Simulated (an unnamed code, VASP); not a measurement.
One calculation of TiSi4Ir, two programs

The input INCAR:

```
PREC     = Accurate       # precision mode
ENCUT    = 500            # plane-wave cutoff, eV
EDIFF    = 1E-7           # SCF threshold, eV
ISMEAR   = 0              # smearing method
SIGMA    = 0.1            # smearing width, eV
LREAL    = F              # projectors in reciprocal space
LASPH    = T              # aspherical terms in the spheres
NELM     = 120            # most SCF steps
ALGO     = Normal         # electronic algorithm
ISIF     = 3              # what is computed and relaxed
LWAVE    = F              # write WAVECAR
LCHARG   = F              # write CHGCAR
GGA      = PE             # functional
IBRION   = 2              # ionic algorithm
NSW      = 90             # ionic steps
EDIFFG   = -0.04          # ionic threshold
GGA_COMPAT= F            
NELMIN   = 4
```

Contents of KPOINTS:

```
regular mesh
0
Gamma
  4 4 4
```

The input POSCAR:

```
TiSi4Ir
1.0
    3.7629528200      0.0000000000      0.0000000000
    0.0000000000      3.7629528200      0.0000000000
    0.0000000000      0.0000000000      5.4006771200
Ti Si Ir
1 4 1
Direct
    0.0000000000      0.0000000000      0.0000000000
    0.5000000000      0.0000000000      0.7338745000
    0.0000000000      0.5000000000      0.2661255000
    0.5000000000      0.0000000000      0.2661255000
    0.0000000000      0.5000000000      0.7338745000
    0.5000000000      0.5000000000      0.5000000000
```

Input for the unnamed code:

```yaml
crystal:
  lattice:
    - [3.76295282, 0.0, 0.0]
    - [0.0, 3.76295282, 0.0]
    - [0.0, 0.0, 5.40067712]
  atoms:
    - { symbol: Ti, position: [0.0, 0.0, 0.0] }
    - { symbol: Si, position: [0.5, 0.0, 0.7338745] }
    - { symbol: Si, position: [0.0, 0.5, 0.2661255] }
    - { symbol: Si, position: [0.5, 0.0, 0.2661255] }
    - { symbol: Si, position: [0.0, 0.5, 0.7338745] }
    - { symbol: Ir, position: [0.5, 0.5, 0.5] }
basis:
  ecutwfc: 420
kpoints:
  mp_grid: { grid: [4, 4, 4] }
hamiltonian:
  xc: pbe
scf:
  occupations: { method: gaussian, width: 0.1 }
  lower_state_search: "off"
output:
  forces: true
  stress: true
  eigenvalues: true
relax:
  adjacent_minimum: "off"
  f_tol: 0.04
  max_steps: 70
  cell: { stress_tol: 0.4 }
```

Change from the starting cell: species swapped into the NaYF4 type (P4/mmm, No. 123).

Alike in both runs: task relaxation of cell and atoms; functional PBE; k mesh 4 × 4 × 4; occupations gaussian, width 0.1 eV; no spin polarisation.

|  | VASP | unnamed code |
| --- | --- | --- |
| version | VASP 6.6.1 | unnamed code |
| potentials or method | VASP PAW PBE potentials, release 64 (Ti_sv, Si, Ir) | scalar-relativistic, plane waves, PAW |
| plane-wave cutoff (eV) | 500 | 420 |
| valence electrons in the cell | 37 | 45 |

VASP gave:

| Property | Result |
| --- | --- |
| gap on the k mesh at the Fermi level, each at its own relaxed structure (eV) | none |
| relaxed volume (Å³/atom) | 15.75 |
| relaxed length of the cell vector where the two differ most in proportion (Å) | 7.260 |

Q: Estimate the unnamed code's values.

A: gap on the k mesh at the Fermi level, each at its own relaxed structure (eV): none; relaxed volume (Å³/atom): 15.80; relaxed length of the cell vector where the two differ most in proportion (Å): 7.267.

A gap of «none» marks a metal or a gap that the smearing closes. VASP's potentials hold 37 valence electrons a cell and the unnamed code's 45, so a difference there can come from the potentials and not from the codes.

The k mesh is coarse, so the values compare programs but aren't converged. Spin-orbit coupling is off throughout. Noted on VASP's run: the volume moved by over 15 %.

Run times:

|  | unnamed code | VASP |
| --- | --- | --- |
| wall time | 25 s | not given |
| run on | 1 thread | 1 core |
| processor | Intel Xeon 6975P-C (Granite Rapids) | AMD EPYC 9R45 (Zen 5) |
| launch command | `dft run input.yaml --threads 1 --pin off --max-ram 2560MiB --backend cpu --events-out ev --progress --plain --runs-dir out` | `mpirun -np 1 vasp_std > vasp.out` |

Each time is that of a single run on a shared host, so it is rough. The unnamed code's time covers its whole relaxation, of 14 steps. The unnamed code was a development build. These times show the scale of the cost.
